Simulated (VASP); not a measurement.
Write the native input for VASP 6.6.1 that does the following.

- Task: single point
- Functional: PBE
- Dispersion: D3(BJ)
- Potentials or basis: VASP PAW PBE potentials, release 64 (Te, Pt, H)
- Cutoff: 400 eV
- k mesh: 9 × 9 × 1
- Occupations: gaussian, width 0.05 eV
- Spin: collinear spin
- Starting moments: [0.0, 0.0, 0.0, 1.0] μB
- Dipole correction: yes
- Further INCAR settings: ALGO = Normal; EDIFF = 1e-06; NBANDS = 24; NELMDL = -8

The structure of Te2HPt lies in POSCAR:

```
Te2HPt
1.0
    3.9734936749      0.0000000000      0.0000000000
   -1.9867468374      3.4411464642      0.0000000000
    0.0000000000      0.0000000000     19.9167329162
Te Pt H
2 1 1
Direct
    0.6666666667      0.3333333333      0.2008361520
    0.3333333333      0.6666666667      0.3422616021
    0.0000000000      0.0000000000      0.2715488771
    0.6666666667      0.8333333333      0.4677841971
```

The input as run:

INCAR

```
PREC     = Accurate       # precision mode
ENCUT    = 400            # plane-wave cutoff, eV
EDIFF    = 1E-6           # SCF threshold, eV
ISMEAR   = 0              # smearing method
SIGMA    = 0.05           # smearing width, eV
LREAL    = F              # projectors in reciprocal space
LASPH    = T              # aspherical terms in the spheres
NELM     = 200            # most SCF steps
ALGO     = Normal         # electronic algorithm
ISIF     = 2              # what is computed and relaxed
LWAVE    = F              # write WAVECAR
LCHARG   = F              # write CHGCAR
ISPIN    = 2              # spin polarisation
MAGMOM   = 0 0 0 1        # initial moments
LORBIT   = 11             # projections on sites
LMAXMIX  = 4              # l up to which the mixer works
LDIPOL   = T            
IDIPOL   = 3            
DIPOL    = 0.5 0.5 0.321
GGA      = PE             # functional
IVDW     = 12             # dispersion correction
NBANDS   = 24             # bands
GGA_COMPAT= F            
NELMDL   = -8
```

KPOINTS

```
Automatic mesh
0
Gamma
  9 9 1
```

Potentials or basis: VASP PAW PBE potentials, release 64 (Te, Pt, H).

Launch:

```sh
$ cat potpaw_PBE.64/Te/POTCAR potpaw_PBE.64/Pt/POTCAR potpaw_PBE.64/H/POTCAR > POTCAR
$ mpirun -np 1 vasp_std > vasp.out
```

It gave:

```yaml
Largest_force: 0.251 eV/Å
Band_gap_on_the_k_mesh: 0.39 eV (least direct gap 0.67 eV)
Net_moment: 1.00 μB per cell
Site_moments: Te +0.04, +0.02; Pt +0.06; H +0.33 μB
Valence_electrons_inside_the_program's_atomic_spheres: Te 3.34, 3.32; Pt 9.39; H 0.39
Dispersion_energy_per_atom: -0.277 eV
```

Caveat: spin-orbit coupling is left out, which moves the levels of the heavy elements.

Run time: 13 min on 1 thread of AMD EPYC 9755 128-Core Processor (shared host), peak memory 0.48 GiB.
